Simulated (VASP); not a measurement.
# Rh in VASP: single point with PBE

Aim: the single point of Rh with PBE.

All numbers are computed with VASP 6.6.1; they aren't measurements. Logs are shortened: lines on timing, memory, paths and dates and some standing lists are left out, and cuts for length are marked.

## (1) The cell of the first run

The cell holds a slab with vacuum, 4 atoms: a = 2.720 Å, b = 2.720 Å, c = 27.379 Å, α = 90.00°, β = 90.00°, γ = 120.00°.

## (2) Single point, PBE

INCAR reads:

```
SYSTEM = Rh
PREC = Accurate
ENCUT = 400
EDIFF = 1E-6
ISMEAR = 1
SIGMA = 0.1
LREAL = .False.
LASPH = .True.
NELM = 120
ALGO = Normal
ISIF = 2
LWAVE = .False.
LCHARG = .True.
LDIPOL = .True.
IDIPOL = 3
DIPOL = 0.5 0.5 0.652
GGA = PE
LELF = .True.
LVHAR = .True.
LVACPOTAV = .True.
NBANDS = 38
GGA_COMPAT = .False.
NELMDL = -8
```

KPOINTS reads:

```
Automatic mesh
0
Gamma
  15 15 1
  0 0 0
```

POSCAR reads:

```
Rh
1.0
    2.7197522748      0.0000000000      0.0000000000
   -1.3598761374      2.3553745620      0.0000000000
    0.0000000000      0.0000000000     27.3788252951
Rh
4
Direct
    0.3333333333      0.6666666667      0.5329652370
    0.0000000000      1.0000000000      0.6124237455
    0.6666666667      0.3333333333      0.6912660258
    0.3333333333      0.6666666667      0.7707740474
```

Potentials or basis: VASP PAW PBE potentials, release 64 (Rh_pv).

Run with:

```console
$ cat potpaw_PBE.64/Rh_pv/POTCAR > POTCAR
$ mpirun -np 1 vasp_std > vasp.out
```

OUTCAR:

```text
SYSTEM = Rh
   PREC = Accurate
   ENCUT = 400
   EDIFF = 1E-6
   ISMEAR = 1
   LREAL = .False.
   LASPH = .True.
   NELM = 120
   ISIF = 2
   GGA = PE
   NELMDL = -8

 ion  position               nearest neighbor table
   1  0.333  0.667  0.533-   2 2.68   2 2.68   2 2.68
   2  0.000  0.000  0.612-   3 2.67   3 2.67   3 2.67   1 2.68   1 2.68   1 2.68
   3  0.667  0.333  0.691-   2 2.67   2 2.67   2 2.67   4 2.68   4 2.68   4 2.68
   4  0.333  0.667  0.771-   3 2.68   3 2.68   3 2.68

  LATTYP: Found a hexagonal cell.
 ALAT       =     2.7197522748
 C/A-ratio  =    10.0666614194

  Lattice vectors:

 A1 = (   2.7197522748,   0.0000000000,   0.0000000000)
 A2 = (  -1.3598761374,   2.3553745620,   0.0000000000)
 A3 = (   0.0000000000,   0.0000000000,  27.3788252951)

Analysis of symmetry for initial positions (statically):
=====================================================================
 Subroutine PRICEL returns:
 Original cell was already a primitive cell.

 Routine SETGRP: Setting up the symmetry group for a
 hexagonal supercell.

 Subroutine GETGRP returns: Found  6 space group operations
 (whereof  6 operations were pure point group operations)
 out of a pool of 24 trial point group operations.

The static configuration has the point symmetry C_3v.

Analysis of symmetry for dynamics (positions and initial velocities):
=====================================================================
 Subroutine PRICEL returns:
 Original cell was already a primitive cell.

 Routine SETGRP: Setting up the symmetry group for a
 hexagonal supercell.

 Subroutine GETGRP returns: Found  6 space group operations
 (whereof  6 operations were pure point group operations)
 out of a pool of 24 trial point group operations.

The dynamic configuration has the point symmetry C_3v.

 Subroutine INISYM returns: Found  6 space group operations
 (whereof  6 operations are pure point group operations),
 and found     1 'primitive' translations

----------------------------------------------------------------------------------------

                                     Primitive cell

  volume of cell :     175.3897

  direct lattice vectors                    reciprocal lattice vectors
     2.719752275  0.000000000  0.000000000     0.367680545  0.212280462  0.000000000
    -1.359876137  2.355374562  0.000000000     0.000000000  0.424560924  0.000000000
     0.000000000  0.000000000 27.378825295     0.000000000  0.000000000  0.036524577

  length of vectors
     2.719752275  2.719752275 27.378825295     0.424560924  0.424560924  0.036524577

  position of ions in fractional coordinates (direct lattice)
     0.333333333  0.666666667  0.532965237
     0.000000000  0.000000000  0.612423746
     0.666666667  0.333333333  0.691266026
     0.333333333  0.666666667  0.770774047

  ion indices of the primitive-cell ions
   primitive index   ion index
                 1           1
                 2           2
                 3           3
                 4           4

----------------------------------------------------------------------------------------

 KPOINTS: Automatic mesh

Automatic generation of k-mesh.
 Grid dimensions read from file:
 generate k-points for:   15   15    1

 Generating k-lattice:

  Cartesian coordinates                     Fractional coordinates (reciprocal lattice)
     0.024512036  0.014152031  0.000000000     0.066666667  0.000000000  0.000000000
     0.000000000  0.028304062  0.000000000     0.000000000  0.066666667  0.000000000
     0.000000000  0.000000000  0.036524577     0.000000000  0.000000000  1.000000000

  Length of vectors
     0.028304062  0.028304062  0.036524577

  Shift w.r.t. Gamma in fractional coordinates (k-lattice)
     0.000000000  0.000000000  0.000000000

 Subroutine IBZKPT returns following result:
 ===========================================

 Found     27 irreducible k-points:

 Following reciprocal coordinates:
            Coordinates               Weight
  0.000000  0.000000  0.000000      1.000000
  0.066667  0.000000  0.000000      6.000000
  0.133333  0.000000  0.000000      6.000000
  0.200000 -0.000000  0.000000      6.000000
  0.266667  0.000000  0.000000      6.000000
  0.333333  0.000000  0.000000      6.000000
[... 16 lines left out ...]
  0.333333  0.200000  0.000000     12.000000
  0.400000  0.200000  0.000000      6.000000
 [... further k-points ...]
   k-points           NKPTS =     27   k-points in BZ     NKDIM =     27   number of bands    NBANDS=     38
   number of dos      NEDOS =    301   number of ions     NIONS =      4
   total plane-waves  NPLWV =  58320
   dimension x,y,z NGX =    18 NGY =   18 NGZ =  180
   dimension x,y,z NGXF=    36 NGYF=   36 NGZF=  360
   ions per type =               4
   NGX,Y,Z   is equivalent  to a cutoff of  11.00, 11.00, 10.93 a.u.
   NGXF,Y,Z  is equivalent  to a cutoff of  22.01, 22.01, 21.86 a.u.
 SYSTEM =  Rh
   PREC   = accura    normal or accurate (medium, high low for compatibility)
   ISTART =      0    job   : 0-new  1-cont  2-samecut
   ICHARG =      2    charge: 1-file 2-atom 10-const
   ISPIN  =      1    spin polarized calculation?
   LNONCOLLINEAR =      F non collinear calculations
   LSORBIT =      F    spin-orbit coupling
   LASPH  =      T    aspherical Exc in radial PAW
   ENCUT  =  400.0 eV  29.40 Ry    5.42 a.u.   4.44  4.44 44.65*2*pi/ulx,y,z
   NELM   =    120;   NELMIN=  2; NELMDL= -8     # of ELM steps
   EDIFF  = 0.1E-05   stopping-criterion for ELM
   LREAL  =      F    real-space projection
[... 7 lines left out ...]
   TEBEG  =    0.0;   TEEND  =   0.0 temperature during run
   PSTRESS=    0.0 pullay stress
   NELECT =      60.0000    total number of electrons
   NUPDOWN=      -1.0000    fix difference up-down
   EMIN   =  10.00;   EMAX   =-10.00  energy-range for DOS
   EFERMI =   0.00;   METHOD = LEGACY
   ISMEAR =     1;   SIGMA  =   0.10  broadening in eV -4-tet -1-fermi 0-gaus
   EFERMI_NEDOS =   21; number of points for ismear=-14 and -15
   IALGO  =     38    algorithm
   IMIX   =      4    mixing-type and parameters
     AMIX     =   0.40;   BMIX     =  1.00
     AMIX_MAG =   1.60;   BMIX_MAG =  1.00
  volume/ion in A,a.u.               =      43.85       295.90
  Fermi-wavevector in a.u.,A,eV,Ry     =   1.144961  2.163662 17.836350  1.310935
  Thomas-Fermi vector in A             =   2.281651
   LORBIT       =      0    0 simple, 1 ext, 2 COOP (PROOUT), +10 PAW based schemes
   GGA     = PE    functional components
   LHFCALC =     F    Hartree Fock is set to
   AEXX    =    0.0000 exact exchange contribution
   IVDW    =     0    specifies the selected vdW correction
   LEPSILON=     F    determine dielectric tensor
   LRPA    =     F    only Hartree local field effects (RPA)
 non-spin polarized calculation
 Methfessel and Paxton  Order N= 1 SIGMA  =   0.10
  energy-cutoff  :      400.00
  volume of cell :      175.39
 maximum number of plane-waves:      3263
 NGX is ok and might be reduce to    18

 dipolmoment           0.000000      0.000000     -0.001216 electrons x Angstroem

 number of electron      59.9999982 magnetization

 dipolmoment           0.000000      0.000000      0.000019 electrons x Angstroem

 Free energy of the ion-electron system (eV)
  ---------------------------------------------------
  ext. energy  EPLUGINS =         0.00000000
  ---------------------------------------------------
  free energy    TOTEN  =       -27.39199548 eV

  energy without entropy =      -27.39412764  energy(sigma->0) =      -27.39270620

 E-fermi :   0.2333     XC(G=0):  -5.1598

 val. band max:        0.1998786926   @ k =   0.0000   0.0000   0.0000
 cond. band min:       0.2462222881   @ k =   0.3333   0.0000   0.0000
 fundamental gap:      0.0463435955
 Fermi energy:         0.2332984598

 k-point     1 :       0.0000    0.0000    0.0000
  band No.  band energies     occupation
      1     -46.8520      2.00000
      2     -46.4911      2.00000
      3     -46.3063      2.00000
      4     -46.3063      2.00000
      5     -46.2481      2.00000
      6     -46.2481      2.00000
[... 30 lines left out ...]
     37       1.3947     -0.00000
     38       5.1529      0.00000

 k-point     2 :       0.0667    0.0000    0.0000
  band No.  band energies     occupation
      1     -46.8452      2.00000
      2     -46.4948      2.00000
      3     -46.3238      2.00000
      4     -46.3126      2.00000
      5     -46.2711      2.00000
      6     -46.2524      2.00000
[... 30 lines left out ...]
     37       2.1973     -0.00000
     38       5.2807      0.00000

 k-point     3 :       0.1333    0.0000    0.0000
  band No.  band energies     occupation
      1     -46.8265      2.00000
      2     -46.5115      2.00000
      3     -46.3688      2.00000
      4     -46.3333      2.00000
      5     -46.3304      2.00000
      6     -46.2649      2.00000
[... 30 lines left out ...]
     37       3.3445      0.00000
     38       5.6658      0.00000

 k-point     4 :       0.2000   -0.0000    0.0000
  band No.  band energies     occupation
      1     -46.8000      2.00000
      2     -46.5580      2.00000
      3     -46.4317      2.00000
      4     -46.4036      2.00000
      5     -46.3559      2.00000
      6     -46.2834      2.00000
[... 30 lines left out ...]
     37       4.5165      0.00000
     38       6.3012      0.00000
[... 703 lines left out ...]
      4     -46.4977      2.00000
      5     -46.4649      2.00000
      6     -46.4178      2.00000
[... 30 lines left out ...]
     37       8.3282      0.00000
     38       9.3861      0.00000

 k-point    23 :       0.3333    0.2000    0.0000
  band No.  band energies     occupation
      1     -46.7808      2.00000
      2     -46.7568      2.00000
      3     -46.6064      2.00000
      4     -46.5424      2.00000
      5     -46.4717      2.00000
      6     -46.4434      2.00000
[... 30 lines left out ...]
     37       8.5139      0.00000
     38       8.8567      0.00000

 k-point    24 :       0.4000    0.2000    0.0000
  band No.  band energies     occupation
      1     -46.7894      2.00000
      2     -46.7634      2.00000
      3     -46.5948      2.00000
      4     -46.5665      2.00000
      5     -46.4676      2.00000
      6     -46.4584      2.00000
[... 30 lines left out ...]
     37       8.3633      0.00000
     38       8.4261      0.00000

 [... further k-points ...]

------------------------ aborting loop because EDIFF is reached ----------------------------------------

  FORCE on cell =-STRESS in cart. coord.  units (eV):
  Direction    XX          YY          ZZ          XY          YZ          ZX
  --------------------------------------------------------------------------------------
  -------------------------------------------------------------------------------------
  Total       -3.2699032     -3.2699032     -0.4242398      0.0000000      0.0000000      0.0000000
  in kB      -29.8704207    -29.8704207     -3.8754117      0.0000000      0.0000000      0.0000000
  external PRESSURE =     -21.2054177 kB  Pullay stress =       0.0000000 kB

 VOLUME and BASIS-vectors are now :
 -----------------------------------------------------------------------------
  energy-cutoff  :      400.00
  volume of cell :      175.39
      direct lattice vectors                 reciprocal lattice vectors
     2.719752275  0.000000000  0.000000000     0.367680545  0.212280462  0.000000000
    -1.359876137  2.355374562  0.000000000     0.000000000  0.424560924  0.000000000
     0.000000000  0.000000000 27.378825295     0.000000000  0.000000000  0.036524577

 POSITION                                       TOTAL-FORCE (eV/Angst)
 -----------------------------------------------------------------------------------
     -0.00000      1.57025     14.59196         0.000000      0.000000     -0.014077
      0.00000      0.00000     16.76744        -0.000000     -0.000000     -0.003083
      1.35988      0.78512     18.92605        -0.000000      0.000000      0.013612
     -0.00000      1.57025     21.10289        -0.000000     -0.000000      0.003548
 -----------------------------------------------------------------------------------
    total drift:                               -0.000000     -0.000000      0.000340

  FREE ENERGIE OF THE ION-ELECTRON SYSTEM (eV)
  ---------------------------------------------------
  free  energy   TOTEN  =       -27.3919954805 eV

  energy  without entropy=      -27.3941276398  energy(sigma->0) =      -27.39270620

 vacuum level on the upper side and lower side of the slab         5.349         5.348
```

Wall time 4.9 min (1 thread of Intel Xeon 8481C, shared host); peak memory 0.27 GiB.

What came out:

| Item | Value |
| --- | --- |
| Free energy | -27.3920 eV |
| Largest force | 0.014 eV/Å |
| Band gap on the k mesh | zero (bands 30 and 31 overlap by 1.47 eV) |

Forces on the atoms (eV/Å):
```
Rh   0.000  0.000 -0.014
Rh   0.000  0.000 -0.003
Rh   0.000  0.000  0.014
Rh   0.000  0.000  0.004
```

Levels at points of the mesh, in eV from the Fermi level:
| k point | band 27 | band 28 | band 29 | band 30 | band 31 | band 32 |
| --- | --- | --- | --- | --- | --- | --- |
| (0.00, 0.00, 0.00) | -1.84 | -1.04 | -1.04 | -0.77 | -0.77 | -0.03 |

The gap in the log of VASP goes by the Fermi energy; the results here count the filled bands.